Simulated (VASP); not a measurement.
# NaLi26F27 (a cell with a defect) in VASP: relaxation of the atoms with PBE

Aim: the relaxation of the atoms of NaLi26F27 (a cell with a defect) with PBE.

Everything below comes from runs of VASP 6.6.1. Logs are shortened: lines on timing, memory, paths and dates and some standing lists are left out, and cuts for length are marked.

### 1 The cell of the first run

The cell holds a defect, 54 atoms: a = 8.545 Å, b = 8.545 Å, c = 8.545 Å, α = 60.00°, β = 60.00°, γ = 60.00°.

### 2 Relaxation of the atoms, PBE

The input, INCAR:

```
SYSTEM = NaLi26F27
PREC = Accurate
ENCUT = 520
EDIFF = 1E-6
ISMEAR = -1
SIGMA = 0.01
LREAL = Auto
LASPH = .TRUE.
NELM = 60
ALGO = Normal
ISIF = 2
LWAVE = .FALSE.
LCHARG = .FALSE.
GGA = PE
IBRION = 2
NSW = 60
EDIFFG = -0.03
LUSENCCL = .FALSE.
```

The input, KPOINTS:

```
regular mesh
0
G
  3 3 3
  0 0 0
```

The input, POSCAR:

```
NaLi26F27
1.0
    0.0000000000      6.0420000000      6.0420000000
    6.0420000000      0.0000000000      6.0420000000
    6.0420000000      6.0420000000      0.0000000000
Na Li F
1 26 27
Direct
    0.0000000000      0.0000000000      0.0000000000
    0.0000000000      0.0000000000      0.3333333333
    0.0000000000      0.0000000000      0.6666666667
    0.0000000000      0.3333333333      0.0000000000
    0.0000000000      0.3333333333      0.3333333333
    0.0000000000      0.3333333333      0.6666666667
    0.0000000000      0.6666666667      0.0000000000
    0.0000000000      0.6666666667      0.3333333333
    0.0000000000      0.6666666667      0.6666666667
    0.3333333333      0.0000000000      0.0000000000
    0.3333333333      0.0000000000      0.3333333333
    0.3333333333      0.0000000000      0.6666666667
    0.3333333333      0.3333333333      0.0000000000
    0.3333333333      0.3333333333      0.3333333333
    0.3333333333      0.3333333333      0.6666666667
    0.3333333333      0.6666666667      0.0000000000
    0.3333333333      0.6666666667      0.3333333333
    0.3333333333      0.6666666667      0.6666666667
    0.6666666667      0.0000000000      0.0000000000
    0.6666666667      0.0000000000      0.3333333333
    0.6666666667      0.0000000000      0.6666666667
    0.6666666667      0.3333333333      0.0000000000
    0.6666666667      0.3333333333      0.3333333333
    0.6666666667      0.3333333333      0.6666666667
    0.6666666667      0.6666666667      0.0000000000
    0.6666666667      0.6666666667      0.3333333333
    0.6666666667      0.6666666667      0.6666666667
    0.1666666667      0.1666666667      0.1666666667
    0.1666666667      0.1666666667      0.5000000000
    0.1666666667      0.1666666667      0.8333333333
    0.1666666667      0.5000000000      0.1666666667
    0.1666666667      0.5000000000      0.5000000000
    0.1666666667      0.5000000000      0.8333333333
    0.1666666667      0.8333333333      0.1666666667
    0.1666666667      0.8333333333      0.5000000000
    0.1666666667      0.8333333333      0.8333333333
    0.5000000000      0.1666666667      0.1666666667
    0.5000000000      0.1666666667      0.5000000000
    0.5000000000      0.1666666667      0.8333333333
    0.5000000000      0.5000000000      0.1666666667
    0.5000000000      0.5000000000      0.5000000000
    0.5000000000      0.5000000000      0.8333333333
    0.5000000000      0.8333333333      0.1666666667
    0.5000000000      0.8333333333      0.5000000000
    0.5000000000      0.8333333333      0.8333333333
    0.8333333333      0.1666666667      0.1666666667
    0.8333333333      0.1666666667      0.5000000000
    0.8333333333      0.1666666667      0.8333333333
    0.8333333333      0.5000000000      0.1666666667
    0.8333333333      0.5000000000      0.5000000000
    0.8333333333      0.5000000000      0.8333333333
    0.8333333333      0.8333333333      0.1666666667
    0.8333333333      0.8333333333      0.5000000000
    0.8333333333      0.8333333333      0.8333333333
```

Potentials or basis: VASP PAW PBE potentials, release 64 (Na_pv, Li_sv, F).

Started as:

```console
$ cat potpaw_PBE.64/Na_pv/POTCAR potpaw_PBE.64/Li_sv/POTCAR potpaw_PBE.64/F/POTCAR > POTCAR
$ mpirun -np 1 vasp_std > vasp.out
```

OUTCAR:

```text
SYSTEM = NaLi26F27
   PREC = Accurate
   ENCUT = 520
   EDIFF = 1E-6
   ISMEAR = -1
   LREAL = Auto
   LASPH = .TRUE.
   NELM = 60
   ISIF = 2
   GGA = PE
   IBRION = 2
   NSW = 60
   EDIFFG = -0.03

 ion  position               nearest neighbor table
   1  0.000  0.000  0.000-  30 2.01  34 2.01  36 2.01  46 2.01  48 2.01  52 2.01
   2  0.000  0.000  0.333-  34 2.01  46 2.01  35 2.01  28 2.01  47 2.01  53 2.01
   3  0.000  0.000  0.667-  36 2.01  48 2.01  29 2.01  47 2.01  35 2.01  54 2.01
   4  0.000  0.333  0.000-  30 2.01  46 2.01  33 2.01  28 2.01  49 2.01  51 2.01
   5  0.000  0.333  0.333-  28 2.01  47 2.01  49 2.01  29 2.01  31 2.01  50 2.01
   6  0.000  0.333  0.667-  29 2.01  30 2.01  48 2.01  51 2.01  50 2.01  32 2.01
[... 46 lines left out ...]
  53  0.833  0.833  0.500-  27 2.01  20 2.01   8 2.01   2 2.01  21 2.01   9 2.01
  54  0.833  0.833  0.833-   9 2.01  21 2.01  25 2.01  19 2.01   7 2.01   3 2.01

  LATTYP: Found a face centered cubic cell.
 ALAT       =    12.0840000000

  Lattice vectors:

 A1 = (   0.0000000000,   6.0420000000,   6.0420000000)
 A2 = (   6.0420000000,   0.0000000000,   6.0420000000)
 A3 = (   6.0420000000,   6.0420000000,   0.0000000000)

Analysis of symmetry for initial positions (statically):
=====================================================================
 Subroutine PRICEL returns:
 Original cell was already a primitive cell.

 Routine SETGRP: Setting up the symmetry group for a
 face centered cubic supercell.

 Subroutine GETGRP returns: Found 48 space group operations
 (whereof 48 operations were pure point group operations)
 out of a pool of 48 trial point group operations.

The static configuration has the point symmetry O_h .

Analysis of symmetry for dynamics (positions and initial velocities):
=====================================================================
 Subroutine PRICEL returns:
 Original cell was already a primitive cell.

 Routine SETGRP: Setting up the symmetry group for a
 face centered cubic supercell.

 Subroutine GETGRP returns: Found 48 space group operations
 (whereof 48 operations were pure point group operations)
 out of a pool of 48 trial point group operations.

The dynamic configuration has the point symmetry O_h .

 Subroutine INISYM returns: Found 48 space group operations
 (whereof 48 operations are pure point group operations),
 and found     1 'primitive' translations

----------------------------------------------------------------------------------------

                                     Primitive cell

  volume of cell :     441.1357

  direct lattice vectors                    reciprocal lattice vectors
     0.000000000  6.042000000  6.042000000    -0.082754055  0.082754055  0.082754055
     6.042000000  0.000000000  6.042000000     0.082754055 -0.082754055  0.082754055
     6.042000000  6.042000000  0.000000000     0.082754055  0.082754055 -0.082754055

  length of vectors
     8.544678344  8.544678344  8.544678344     0.143334228  0.143334228  0.143334228

  position of ions in fractional coordinates (direct lattice)
     0.000000000  0.000000000  0.000000000
     0.000000000  0.000000000  0.333333333
     0.000000000  0.000000000  0.666666667
     0.000000000  0.333333333  0.000000000
     0.000000000  0.333333333  0.333333333
     0.000000000  0.333333333  0.666666667
[... 46 lines left out ...]
     0.833333333  0.833333333  0.500000000
     0.833333333  0.833333333  0.833333333

  ion indices of the primitive-cell ions
   primitive index   ion index
                 1           1
                 2           2
                 3           3
                 4           4
                 5           5
                 6           6
[... 46 lines left out ...]
                53          53
                54          54

----------------------------------------------------------------------------------------

 KPOINTS: regular mesh

Automatic generation of k-mesh.
 Grid dimensions read from file:
 generate k-points for:    3    3    3

 Generating k-lattice:

  Cartesian coordinates                     Fractional coordinates (reciprocal lattice)
    -0.027584685  0.027584685  0.027584685     0.333333333  0.000000000  0.000000000
     0.027584685 -0.027584685  0.027584685     0.000000000  0.333333333  0.000000000
     0.027584685  0.027584685 -0.027584685     0.000000000  0.000000000  0.333333333

  Length of vectors
     0.047778076  0.047778076  0.047778076

  Shift w.r.t. Gamma in fractional coordinates (k-lattice)
     0.000000000  0.000000000  0.000000000

 Subroutine IBZKPT returns following result:
 ===========================================

 Found      4 irreducible k-points:

 Following reciprocal coordinates:
            Coordinates               Weight
  0.000000  0.000000  0.000000      1.000000
  0.333333  0.000000  0.000000      8.000000
  0.333333  0.333333  0.000000      6.000000
 -0.333333  0.333333  0.000000     12.000000
   k-points           NKPTS =      4   k-points in BZ     NKDIM =      4   number of bands    NBANDS=    165
   number of dos      NEDOS =    301   number of ions     NIONS =     54
   total plane-waves  NPLWV = 262144
   dimension x,y,z NGX =    64 NGY =   64 NGZ =   64
   dimension x,y,z NGXF=   128 NGYF=  128 NGZF=  128
   ions per type =               1  26  27
   NGX,Y,Z   is equivalent  to a cutoff of  12.45, 12.45, 12.45 a.u.
   NGXF,Y,Z  is equivalent  to a cutoff of  24.90, 24.90, 24.90 a.u.
 SYSTEM =  NaLi26F27
   PREC   = accura    normal or accurate (medium, high low for compatibility)
   ISTART =      0    job   : 0-new  1-cont  2-samecut
   ICHARG =      2    charge: 1-file 2-atom 10-const
   ISPIN  =      1    spin polarized calculation?
   LNONCOLLINEAR =      F non collinear calculations
   LSORBIT =      F    spin-orbit coupling
   LASPH  =      T    aspherical Exc in radial PAW
   ENCUT  =  520.0 eV  38.22 Ry    6.18 a.u.  15.89 15.89 15.89*2*pi/ulx,y,z
   NELM   =     60;   NELMIN=  2; NELMDL= -5     # of ELM steps
   EDIFF  = 0.1E-05   stopping-criterion for ELM
   LREAL  =      T    real-space projection
   EDIFFG = -.3E-01   stopping-criterion for IOM
   NSW    =     60    number of steps for IOM
   IBRION =      2    ionic relax: 0-MD 1-quasi-New 2-CG
   NFREE  =      1    steps in history (QN), initial steepest desc. (CG)
   ISIF   =      2    stress and relaxation
   ISYM   =      2    0-nonsym 1-usesym 2-fastsym
   POTIM  = 0.5000    time-step for ionic-motion
   TEBEG  =    0.0;   TEEND  =   0.0 temperature during run
   PSTRESS=    0.0 pullay stress
   NELECT =     274.0000    total number of electrons
   NUPDOWN=      -1.0000    fix difference up-down
   EMIN   =  10.00;   EMAX   =-10.00  energy-range for DOS
   EFERMI =   0.00;   METHOD = LEGACY
   ISMEAR =    -1;   SIGMA  =   0.01  broadening in eV -4-tet -1-fermi 0-gaus
   EFERMI_NEDOS =   21; number of points for ismear=-14 and -15
   IALGO  =     38    algorithm
   IMIX   =      4    mixing-type and parameters
     AMIX     =   0.40;   BMIX     =  1.00
     AMIX_MAG =   1.60;   BMIX_MAG =  1.00
  volume/ion in A,a.u.               =       8.17        55.13
  Fermi-wavevector in a.u.,A,eV,Ry     =   1.396800  2.639570 26.545659  1.951051
  Thomas-Fermi vector in A             =   2.520119
   LORBIT       =      0    0 simple, 1 ext, 2 COOP (PROOUT), +10 PAW based schemes
   GGA     = PE    functional components
   LHFCALC =     F    Hartree Fock is set to
   AEXX    =    0.0000 exact exchange contribution
   IVDW    =     0    specifies the selected vdW correction
   LEPSILON=     F    determine dielectric tensor
   LRPA    =     F    only Hartree local field effects (RPA)
 conjugate gradient relaxation of ions
 non-spin polarized calculation
  energy-cutoff  :      520.00
  volume of cell :      441.14
 maximum number of plane-waves:     11935
   NGX = 31   NGY = 31   NGZ = 31

--------------------------------------- Ionic step        1  -------------------------------------------

 number of electron     273.9999998 magnetization

 Free energy of the ion-electron system (eV)
  ---------------------------------------------------
  ext. energy  EPLUGINS =         0.00000000
  ---------------------------------------------------
  free energy    TOTEN  =      -258.01800018 eV

  energy without entropy =     -258.01800018  energy(sigma->0) =     -258.01800018

------------------------ aborting loop because EDIFF is reached ----------------------------------------

  FORCE on cell =-STRESS in cart. coord.  units (eV):
  Direction    XX          YY          ZZ          XY          YZ          ZX
  --------------------------------------------------------------------------------------
  -------------------------------------------------------------------------------------
  Total       10.5188341     10.5188341     10.5188341     -0.0000000      0.0000000     -0.0000000
  in kB       38.2037532     38.2037532     38.2037532     -0.0000000      0.0000000     -0.0000000
  external PRESSURE =      38.2037532 kB  Pullay stress =       0.0000000 kB
[... 425 lines left out ...]
  energy  without entropy=     -258.4709080299  energy(sigma->0) =     -258.47090803

--------------------------------------- Ionic step        6  -------------------------------------------

 number of electron     274.0000007 magnetization

 Free energy of the ion-electron system (eV)
  ---------------------------------------------------
  ext. energy  EPLUGINS =         0.00000000
  ---------------------------------------------------
  free energy    TOTEN  =      -258.47349938 eV

  energy without entropy =     -258.47349938  energy(sigma->0) =     -258.47349938

 E-fermi :  -0.6910     XC(G=0): -10.0343

 val. band max:       -0.9519014800   @ k =   0.0000   0.0000   0.0000
 cond. band min:       8.0908861089   @ k =   0.0000   0.0000   0.0000
 fundamental gap:      9.0427875889
 Fermi energy:        -0.6910068162

 k-point     1 :       0.0000    0.0000    0.0000
  band No.  band energies     occupation
      1     -41.8915      2.00000
      2     -41.8619      2.00000
      3     -41.8595      2.00000
      4     -41.8595      2.00000
      5     -41.8595      2.00000
      6     -41.8460      2.00000
[... 141 lines left out ...]
    148      11.8791      0.00000
    149      11.8791      0.00000

 k-point     2 :       0.3333    0.0000    0.0000
  band No.  band energies     occupation
      1     -41.8861      2.00000
      2     -41.8733      2.00000
      3     -41.8579      2.00000
      4     -41.8579      2.00000
      5     -41.8538      2.00000
      6     -41.8522      2.00000
[... 141 lines left out ...]
    148      11.0023      0.00000
    149      11.0023      0.00000

 k-point     3 :       0.3333    0.3333    0.0000
  band No.  band energies     occupation
      1     -41.8848      2.00000
      2     -41.8697      2.00000
      3     -41.8621      2.00000
      4     -41.8621      2.00000
      5     -41.8616      2.00000
      6     -41.8481      2.00000
[... 141 lines left out ...]
    148      11.5371      0.00000
    149      11.6455      0.00000

 k-point     4 :      -0.3333    0.3333    0.0000
  band No.  band energies     occupation
      1     -41.8788      2.00000
      2     -41.8778      2.00000
      3     -41.8654      2.00000
      4     -41.8600      2.00000
      5     -41.8574      2.00000
      6     -41.8504      2.00000
[... 141 lines left out ...]
    148      10.9466      0.00000
    149      11.0054      0.00000
 [bands above 149 left out]

------------------------ aborting loop because EDIFF is reached ----------------------------------------

  FORCE on cell =-STRESS in cart. coord.  units (eV):
  Direction    XX          YY          ZZ          XY          YZ          ZX
  --------------------------------------------------------------------------------------
  -------------------------------------------------------------------------------------
  Total        9.3419197      9.3419197      9.3419197      0.0000000      0.0000000     -0.0000000
  in kB       33.9292729     33.9292729     33.9292729      0.0000000      0.0000000     -0.0000000
  external PRESSURE =      33.9292729 kB  Pullay stress =       0.0000000 kB
[... 69 lines left out ...]
  FREE ENERGIE OF THE ION-ELECTRON SYSTEM (eV)
  ---------------------------------------------------
  free  energy   TOTEN  =      -258.4734993774 eV

  energy  without entropy=     -258.4734993774  energy(sigma->0) =     -258.47349938

 reached required accuracy - stopping structural energy minimisation
```

Wall time 4.5 min (1 × NVIDIA H100 80GB with 1 thread of Intel Xeon 8481C, shared host); peak memory 1.4 GiB.

Results:

* Free energy: -258.4735 eV
* Energy gained by relaxing: 8.4 meV/atom
* Ionic steps: 6
* Largest force after relaxing: 0.025 eV/Å
* Band gap on the k mesh: 9.04 eV

Forces on the atoms (eV/Å):
```
Na   0.000  0.000  0.000
Li   0.010  0.010  0.000
Li  -0.010 -0.010  0.000
Li   0.010  0.000  0.010
Li  -0.001  0.001  0.001
Li   0.000 -0.010  0.010
Li  -0.010  0.000 -0.010
Li   0.000  0.010 -0.010
Li   0.001 -0.001 -0.001
Li   0.000  0.010  0.010
Li   0.001 -0.001  0.001
Li  -0.010  0.000  0.010
Li   0.001  0.001 -0.001
Li  -0.001 -0.001 -0.001
Li   0.000  0.000 -0.012
Li  -0.010  0.010  0.000
Li   0.000 -0.012  0.000
Li   0.012  0.000  0.000
Li   0.000 -0.010 -0.010
Li   0.010  0.000 -0.010
Li  -0.001  0.001 -0.001
Li   0.010 -0.010  0.000
Li  -0.012  0.000  0.000
Li   0.000  0.012  0.000
Li  -0.001 -0.001  0.001
Li   0.000  0.000  0.012
Li   0.001  0.001  0.001
F    0.014  0.014  0.014
F   -0.014 -0.014  0.014
F    0.000  0.000  0.006
F   -0.014  0.014 -0.014
F    0.000  0.012  0.012
F   -0.012  0.000  0.012
F    0.000  0.006  0.000
F   -0.012  0.012  0.000
F   -0.006  0.000  0.000
F    0.014 -0.014 -0.014
F    0.012  0.000  0.012
F    0.000 -0.012  0.012
F    0.012  0.012  0.000
F    0.000  0.000  0.000
F   -0.012 -0.012  0.000
F    0.000  0.012 -0.012
F   -0.012  0.000 -0.012
F   -0.014  0.014  0.014
F    0.006  0.000  0.000
F    0.012 -0.012  0.000
F    0.000 -0.006  0.000
F    0.012  0.000 -0.012
F    0.000 -0.012 -0.012
F    0.014 -0.014  0.014
F    0.000  0.000 -0.006
F    0.014  0.014 -0.014
F   -0.014 -0.014 -0.014
```

The path:
| step | energy change (eV) | largest force (eV/Å) | pressure (GPa) |
| --- | --- | --- | --- |
| 1 | 0.0000 | 1.3207 | 3.82 |
| 2 | -0.3483 | 0.4928 | 3.48 |
| 3 | -0.4139 | 0.2033 | 3.40 |
| 4 | -0.4439 | 0.1114 | 3.39 |
| 5 | -0.4529 | 0.0429 | 3.38 |
| 6 | -0.4555 | 0.0249 | 3.39 |

Final structure:
```cif
data_structure
_symmetry_space_group_name_H-M 'P 1'
_symmetry_Int_Tables_number 1
_cell_length_a 8.5447
_cell_length_b 8.5447
_cell_length_c 8.5447
_cell_angle_alpha 60.000
_cell_angle_beta 60.000
_cell_angle_gamma 60.000
_cell_volume 441.14
loop_
_atom_site_label
_atom_site_type_symbol
_atom_site_fract_x
_atom_site_fract_y
_atom_site_fract_z
_atom_site_occupancy
Na1 Na 0.00000 0.00000 0.00000 1
Li1 Li 0.00000 0.00000 0.33682 1
Li2 Li 0.00000 0.00000 0.66318 1
Li3 Li 0.00000 0.33682 0.00000 1
Li4 Li 0.99908 0.33364 0.33364 1
Li5 Li 0.00000 0.33682 0.66318 1
Li6 Li 0.00000 0.66318 0.00000 1
Li7 Li 0.00000 0.66318 0.33682 1
Li8 Li 0.00092 0.66636 0.66636 1
Li9 Li 0.33682 0.00000 0.00000 1
Li10 Li 0.33364 0.99908 0.33364 1
Li11 Li 0.33682 0.00000 0.66318 1
Li12 Li 0.33364 0.33364 0.99908 1
Li13 Li 0.33364 0.33364 0.33364 1
Li14 Li 0.33450 0.33450 0.66550 1
Li15 Li 0.33682 0.66318 0.00000 1
Li16 Li 0.33450 0.66550 0.33450 1
Li17 Li 0.33450 0.66550 0.66550 1
Li18 Li 0.66318 0.00000 0.00000 1
Li19 Li 0.66318 0.00000 0.33682 1
Li20 Li 0.66636 0.00092 0.66636 1
Li21 Li 0.66318 0.33682 0.00000 1
Li22 Li 0.66550 0.33450 0.33450 1
Li23 Li 0.66550 0.33450 0.66550 1
Li24 Li 0.66636 0.66636 0.00092 1
Li25 Li 0.66550 0.66550 0.33450 1
Li26 Li 0.66636 0.66636 0.66636 1
F1 F 0.16639 0.16639 0.16639 1
F2 F 0.16639 0.16639 0.50084 1
F3 F 0.17626 0.17626 0.82374 1
F4 F 0.16639 0.50084 0.16639 1
F5 F 0.16621 0.50000 0.50000 1
F6 F 0.16621 0.50000 0.83379 1
F7 F 0.17626 0.82374 0.17626 1
F8 F 0.16621 0.83379 0.50000 1
F9 F 0.17626 0.82374 0.82374 1
F10 F 0.50084 0.16639 0.16639 1
F11 F 0.50000 0.16621 0.50000 1
F12 F 0.50000 0.16621 0.83379 1
F13 F 0.50000 0.50000 0.16621 1
F14 F 0.50000 0.50000 0.50000 1
F15 F 0.50000 0.50000 0.83379 1
F16 F 0.50000 0.83379 0.16621 1
F17 F 0.50000 0.83379 0.50000 1
F18 F 0.49916 0.83361 0.83361 1
F19 F 0.82374 0.17626 0.17626 1
F20 F 0.83379 0.16621 0.50000 1
F21 F 0.82374 0.17626 0.82374 1
F22 F 0.83379 0.50000 0.16621 1
F23 F 0.83379 0.50000 0.50000 1
F24 F 0.83361 0.49916 0.83361 1
F25 F 0.82374 0.82374 0.17626 1
F26 F 0.83361 0.83361 0.49916 1
F27 F 0.83361 0.83361 0.83361 1
```

Caveat: the cutoff is under 1.25 times the usual one of these potentials, so pressure, stress and relaxed cells hold a basis-set (Pulay) error.
